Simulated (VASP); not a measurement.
# Co (P6_3/mmc) in VASP: settings compared

Co is run at these levels: r2SCAN, PBE, PBEsol; tasks: electric field gradients.

Everything below comes from runs of VASP 6.6.1. Logs are shortened: lines on timing, memory, paths and dates and some standing lists are left out, and cuts for length are marked.

## (1) The cell of the first run

It takes space group P6_3/mmc (No. 194, hexagonal). Conventional cell: a = 2.505 Å, b = 2.505 Å, c = 4.089 Å, α = 90.00°, β = 90.00°, γ = 120.00°. Within 3.3 Å of Co (site symmetry -6m2) lie 12 Co at 2.50 to 2.51 Å.

## (2) Electric field gradients, r2SCAN, collinear spin, ferromagnetic start

Input file POSCAR:

```
Co
1.0
    2.5054000000      0.0000000000      0.0000000000
   -1.2527000000      2.1697400466      0.0000000000
    0.0000000000      0.0000000000      4.0893000000
Co
2
Direct
    0.3333333333      0.6666666667      0.2500000000
    0.6666666667      0.3333333333      0.7500000000
```

Input file INCAR.step1:

```
SYSTEM = Co
PREC = Accurate
ENCUT = 520
ISMEAR = -1
SIGMA = 0.05
LREAL = .FALSE.
LASPH = .TRUE.
NELM = 150
ISPIN = 2
MAGMOM = 2 2
LMAXMIX = 4
NBANDS = 20
GGA = PE
ALGO = Normal
EDIFF = 1E-4
LWAVE = .TRUE.
LCHARG = .FALSE.
```

Input file INCAR.step2:

```
SYSTEM = Co
PREC = Accurate
ENCUT = 520
EDIFF = 1E-8
ISMEAR = -1
SIGMA = 0.05
LREAL = .FALSE.
LASPH = .TRUE.
NELM = 150
ALGO = Normal
ISIF = 2
LWAVE = .FALSE.
LCHARG = .FALSE.
ISPIN = 2
MAGMOM = 2 2
LORBIT = 11
LMAXMIX = 4
METAGGA = R2SCAN
LMIXTAU = .TRUE.
LEFG = .TRUE.
NBANDS = 20
ISTART = 1
```

Input file KPOINTS:

```
regular mesh
0
G
  21 21 11
  0 0 0
```

Potentials or basis: VASP PAW PBE potentials, release 64 (Co).

The run is started by

```
$ cat potpaw_PBE.64/Co/POTCAR > POTCAR
$ cp INCAR.step1 INCAR
$ mpirun -np 1 vasp_std > vasp.out
$ cp INCAR.step2 INCAR
$ mpirun -np 1 vasp_std > vasp.out
```

OUTCAR:

```text
SYSTEM = Co
   PREC = Accurate
   ENCUT = 520
   EDIFF = 1E-8
   ISMEAR = -1
   LREAL = .FALSE.
   LASPH = .TRUE.
   NELM = 150
   ISIF = 2
   ISPIN = 2
   LORBIT = 11
   METAGGA = R2SCAN
   ISTART = 1

 ion  position               nearest neighbor table
   1  0.333  0.667  0.250-   2 2.50   2 2.50   2 2.50   2 2.50   2 2.50   2 2.50
   2  0.667  0.333  0.750-   1 2.50   1 2.50   1 2.50   1 2.50   1 2.50   1 2.50

  LATTYP: Found a hexagonal cell.
 ALAT       =     2.5054000000
 C/A-ratio  =     1.6321944600

  Lattice vectors:

 A1 = (   2.5054000000,   0.0000000000,   0.0000000000)
 A2 = (  -1.2527000000,   2.1697400466,   0.0000000000)
 A3 = (   0.0000000000,   0.0000000000,   4.0893000000)

Analysis of symmetry for initial positions (statically):
=====================================================================
 Subroutine PRICEL returns:
 Original cell was already a primitive cell.

 Routine SETGRP: Setting up the symmetry group for a
 hexagonal supercell.

 Subroutine GETGRP returns: Found 24 space group operations
 (whereof 12 operations were pure point group operations)
 out of a pool of 24 trial point group operations.

The static configuration has the point symmetry D_3d.
 The point group associated with its full space group is D_6h.

Analysis of symmetry for dynamics (positions and initial velocities):
=====================================================================
 Subroutine PRICEL returns:
 Original cell was already a primitive cell.

 Routine SETGRP: Setting up the symmetry group for a
 hexagonal supercell.

 Subroutine GETGRP returns: Found 24 space group operations
 (whereof 12 operations were pure point group operations)
 out of a pool of 24 trial point group operations.

The dynamic configuration has the point symmetry D_3d.
 The point group associated with its full space group is D_6h.

Analysis of structural, dynamic, and magnetic symmetry:
=====================================================================
 Subroutine PRICEL returns:
 Original cell was already a primitive cell.

 Routine SETGRP: Setting up the symmetry group for a
 hexagonal supercell.

 Subroutine GETGRP returns: Found 24 space group operations
 (whereof 12 operations were pure point group operations)
 out of a pool of 24 trial point group operations.

The overall configuration has the point symmetry D_3d.
 The point group associated with its full space group is D_6h.

 Subroutine INISYM returns: Found 24 space group operations
 (whereof 12 operations are pure point group operations),
 and found     1 'primitive' translations

----------------------------------------------------------------------------------------

                                     Primitive cell

  volume of cell :      22.2297

  direct lattice vectors                    reciprocal lattice vectors
     2.505400000  0.000000000  0.000000000     0.399137862  0.230442352  0.000000000
    -1.252700000  2.169740047  0.000000000     0.000000000  0.460884704  0.000000000
     0.000000000  0.000000000  4.089300000     0.000000000  0.000000000  0.244540630

  length of vectors
     2.505400000  2.505400000  4.089300000     0.460884704  0.460884704  0.244540630

  position of ions in fractional coordinates (direct lattice)
     0.333333333  0.666666667  0.250000000
     0.666666667  0.333333333  0.750000000

  ion indices of the primitive-cell ions
   primitive index   ion index
                 1           1
                 2           2

----------------------------------------------------------------------------------------

 KPOINTS: regular mesh

Automatic generation of k-mesh.
 Grid dimensions read from file:
 generate k-points for:   21   21   11

 Generating k-lattice:

  Cartesian coordinates                     Fractional coordinates (reciprocal lattice)
     0.019006565  0.010973445  0.000000000     0.047619048  0.000000000  0.000000000
     0.000000000  0.021946891  0.000000000     0.000000000  0.047619048  0.000000000
     0.000000000  0.000000000  0.022230966     0.000000000  0.000000000  0.090909091

  Length of vectors
     0.021946891  0.021946891  0.022230966

  Shift w.r.t. Gamma in fractional coordinates (k-lattice)
     0.000000000  0.000000000  0.000000000

 Subroutine IBZKPT returns following result:
 ===========================================

 Found    288 irreducible k-points:

 Following reciprocal coordinates:
            Coordinates               Weight
  0.000000  0.000000  0.000000      1.000000
  0.047619  0.000000  0.000000      6.000000
  0.095238 -0.000000  0.000000      6.000000
  0.142857  0.000000  0.000000      6.000000
  0.190476 -0.000000  0.000000      6.000000
  0.238095 -0.000000  0.000000      6.000000
[... 16 lines left out ...]
  0.142857  0.095238  0.000000     12.000000
  0.190476  0.095238  0.000000     12.000000
 [... further k-points ...]
   k-points           NKPTS =    288   k-points in BZ     NKDIM =    288   number of bands    NBANDS=     20
   number of dos      NEDOS =    301   number of ions     NIONS =      2
   total plane-waves  NPLWV =  12000
   dimension x,y,z NGX =    20 NGY =   20 NGZ =   30
   dimension x,y,z NGXF=    40 NGYF=   40 NGZF=   60
   ions per type =               2
   NGX,Y,Z   is equivalent  to a cutoff of  13.27, 13.27, 12.20 a.u.
   NGXF,Y,Z  is equivalent  to a cutoff of  26.54, 26.54, 24.39 a.u.
 SYSTEM =  Co
   PREC   = accura    normal or accurate (medium, high low for compatibility)
   ISTART =      1    job   : 0-new  1-cont  2-samecut
   ICHARG =      0    charge: 1-file 2-atom 10-const
   ISPIN  =      2    spin polarized calculation?
   LNONCOLLINEAR =      F non collinear calculations
   LSORBIT =      F    spin-orbit coupling
   LASPH  =      T    aspherical Exc in radial PAW
   ENCUT  =  520.0 eV  38.22 Ry    6.18 a.u.   4.66  4.66  7.60*2*pi/ulx,y,z
   NELM   =    150;   NELMIN=  2; NELMDL=  0     # of ELM steps
   EDIFF  = 0.1E-07   stopping-criterion for ELM
   LREAL  =      F    real-space projection
   EDIFFG = 0.1E-06   stopping-criterion for IOM
   NSW    =      0    number of steps for IOM
   IBRION =     -1    ionic relax: 0-MD 1-quasi-New 2-CG
   NFREE  =      0    steps in history (QN), initial steepest desc. (CG)
   ISIF   =      2    stress and relaxation
   ISYM   =      2    0-nonsym 1-usesym 2-fastsym
   POTIM  = 0.5000    time-step for ionic-motion
   TEBEG  =    0.0;   TEEND  =   0.0 temperature during run
   PSTRESS=    0.0 pullay stress
   NELECT =      18.0000    total number of electrons
   NUPDOWN=      -1.0000    fix difference up-down
   EMIN   =  10.00;   EMAX   =-10.00  energy-range for DOS
   EFERMI =   0.00;   METHOD = LEGACY
   ISMEAR =    -1;   SIGMA  =   0.05  broadening in eV -4-tet -1-fermi 0-gaus
   EFERMI_NEDOS =   21; number of points for ismear=-14 and -15
   IALGO  =     38    algorithm
   IMIX   =      4    mixing-type and parameters
     AMIX     =   0.40;   BMIX     =  1.00
     AMIX_MAG =   1.60;   BMIX_MAG =  1.00
  volume/ion in A,a.u.               =      11.11        75.01
  Fermi-wavevector in a.u.,A,eV,Ry     =   1.525882  2.883500 31.678680  2.328317
  Thomas-Fermi vector in A             =   2.633992
   LORBIT       =     11    0 simple, 1 ext, 2 COOP (PROOUT), +10 PAW based schemes
   METAGGA = R2SCAN    functional components
   LHFCALC =     F    Hartree Fock is set to
   AEXX    =    0.0000 exact exchange contribution
   IVDW    =     0    specifies the selected vdW correction
   LEPSILON=     F    determine dielectric tensor
   LRPA    =     F    only Hartree local field effects (RPA)
 spin polarized calculation
  energy-cutoff  :      520.00
  volume of cell :       22.23
 maximum number of plane-waves:       615
 NGX is ok and might be reduce to    20

 number of electron      18.0000005 magnetization       3.5018848

 Free energy of the ion-electron system (eV)
  ---------------------------------------------------
  ext. energy  EPLUGINS =         0.00000000
  ---------------------------------------------------
  free energy    TOTEN  =       -26.38900966 eV

  energy without entropy =      -26.37505829  energy(sigma->0) =      -26.38203397

 E-fermi :  10.0129     XC(G=0): -14.5149

 val. band max:       10.0105982129   @ k =   0.0476   0.0000   0.0000
 cond. band min:      10.0152833886   @ k =   0.3810   0.0476   0.4545
 fundamental gap:      0.0046851757
 Fermi energy:        10.0129216701

 spin component 1

 k-point     1 :       0.0000    0.0000    0.0000
  band No.  band energies     occupation
      1       0.7957      1.00000
      2       4.3418      1.00000
      3       6.6177      1.00000
      4       6.6775      1.00000
      5       6.6775      1.00000
      6       6.9576      1.00000
[... 12 lines left out ...]
     19      36.2531      0.00000
     20      36.2532      0.00000
[... 507 lines left out ...]
 k-point    24 :       0.1905    0.0952    0.0000
  band No.  band energies     occupation
      1       2.8778      1.00000
      2       5.1755      1.00000
      3       5.8596      1.00000
      4       5.9443      1.00000
      5       6.6972      1.00000
      6       6.7213      1.00000
[... 12 lines left out ...]
     19      35.3588      0.00000
     20      36.3239      0.00000

 [... further k-points ...]

 spin component 2

 k-point     1 :       0.0000    0.0000    0.0000
  band No.  band energies     occupation
      1       0.1867      1.00000
      2       5.5021      1.00000
      3       9.0257      1.00000
      4       9.1113      1.00000
      5       9.1570      1.00000
      6       9.1571      1.00000
[... 12 lines left out ...]
     19      36.9369      0.00000
     20      36.9370      0.00000
[... 507 lines left out ...]
 k-point    24 :       0.1905    0.0952    0.0000
  band No.  band energies     occupation
      1       2.3811      1.00000
      2       6.6967      1.00000
      3       7.4220      1.00000
      4       7.9936      1.00000
      5       9.0354      1.00000
      6       9.2698      1.00000
[... 12 lines left out ...]
     19      35.9673      0.00000
     20      37.2958      0.00000

 [... further k-points ...]

------------------------ aborting loop because EDIFF is reached ----------------------------------------

  FORCE on cell =-STRESS in cart. coord.  units (eV):
  Direction    XX          YY          ZZ          XY          YZ          ZX
  --------------------------------------------------------------------------------------
  -------------------------------------------------------------------------------------
  Total       -1.3300903     -1.3300903     -1.3972160      0.0000000     -0.0000000      0.0000000
  in kB      -95.8645356    -95.8645356   -100.7025313      0.0000000     -0.0000000      0.0000000
  external PRESSURE =     -97.4772008 kB  Pullay stress =       0.0000000 kB

 VOLUME and BASIS-vectors are now :
 -----------------------------------------------------------------------------
  energy-cutoff  :      520.00
  volume of cell :       22.23
      direct lattice vectors                 reciprocal lattice vectors
     2.505400000  0.000000000  0.000000000     0.399137862  0.230442352  0.000000000
    -1.252700000  2.169740047  0.000000000     0.000000000  0.460884704  0.000000000
     0.000000000  0.000000000  4.089300000     0.000000000  0.000000000  0.244540630

 POSITION                                       TOTAL-FORCE (eV/Angst)
 -----------------------------------------------------------------------------------
     -0.00000      1.44649      1.02232        -0.000000      0.000000      0.000000
      1.25270      0.72325      3.06697         0.000000     -0.000000      0.000000
 -----------------------------------------------------------------------------------
    total drift:                                0.000000      0.000000     -0.000000

  FREE ENERGIE OF THE ION-ELECTRON SYSTEM (eV)
  ---------------------------------------------------
  free  energy   TOTEN  =       -26.3890096624 eV

  energy  without entropy=      -26.3750582854  energy(sigma->0) =      -26.38203397

 Electric field gradients (V/A^2)
---------------------------------------------------------------------
 ion       V_xx      V_yy      V_zz      V_xy      V_xz      V_yz
---------------------------------------------------------------------
   1       0.357     0.355    -0.712    -0.001     0.000    -0.000
   2       0.357     0.355    -0.712    -0.001    -0.000     0.000
---------------------------------------------------------------------

 Electric field gradients after diagonalization (V/A^2)
 (convention: |V_zz| > |V_xx| > |V_yy|)
----------------------------------------------------------------------
 ion       V_xx      V_yy      V_zz     asymmetry (V_yy - V_xx)/ V_zz
----------------------------------------------------------------------
   1       0.357     0.355    -0.712       0.003
   2       0.357     0.355    -0.712       0.003
----------------------------------------------------------------------

           NMR quadrupolar parameters

 Cq : quadrupolar parameter    Cq=e*Q*V_zz/h
 eta: asymmetry parameters     (V_yy - V_xx)/ V_zz
 Q  : nuclear electric quadrupole moment in mb (millibarn)
----------------------------------------------------------------------
 ion       Cq(MHz)       eta       Q (mb)
----------------------------------------------------------------------
   1      -0.002       0.003       1.000
   2      -0.002       0.003       1.000
----------------------------------------------------------------------

 total charge

# of ion       s       p       d       tot
------------------------------------------
    1        0.500   0.538   7.210   8.248
    2        0.500   0.538   7.210   8.248
--------------------------------------------------
tot          0.999   1.077  14.420  16.496

 magnetization (x)

# of ion       s       p       d       tot
------------------------------------------
    1       -0.013  -0.086   1.923   1.825
    2       -0.013  -0.086   1.923   1.825
--------------------------------------------------
tot         -0.026  -0.171   3.846   3.649
```

Wall time 21 min (1 thread of Intel Xeon Platinum 8259CL at 2.50GHz (Skylake/Cascade Lake), shared host); peak memory 0.29 GiB.

Results:

| Item | Value |
| --- | --- |
| Free energy | -26.3890 eV |
| Pressure | -9.7 GPa |
| Net moment | 3.50 μB per cell |
| Site moments | Co +1.82 μB |
| Largest electric field gradient by atom | Co -0.7 V/Å² |
| Valence electrons inside the program's atomic spheres | Co 8.25 |

Stress tensor (GPa, compression positive):
```
 -9.59   0.00   0.00
  0.00  -9.59   0.00
  0.00   0.00 -10.07
```

Electric field gradients, principal values (V/Å²):
```csv
atom,least,middle,greatest (by size)
1 Co,0.355,0.357,-0.712
2 Co,0.355,0.357,-0.712
```

Caveat: the cell stands under tension; without QUAD_EFG the Cq values of the log hold for a quadrupole moment of 1 mb, not for the nuclei; the PAW data sets were made with another functional, which shifts forces and pressure a little.

[end of part 1 of 2]
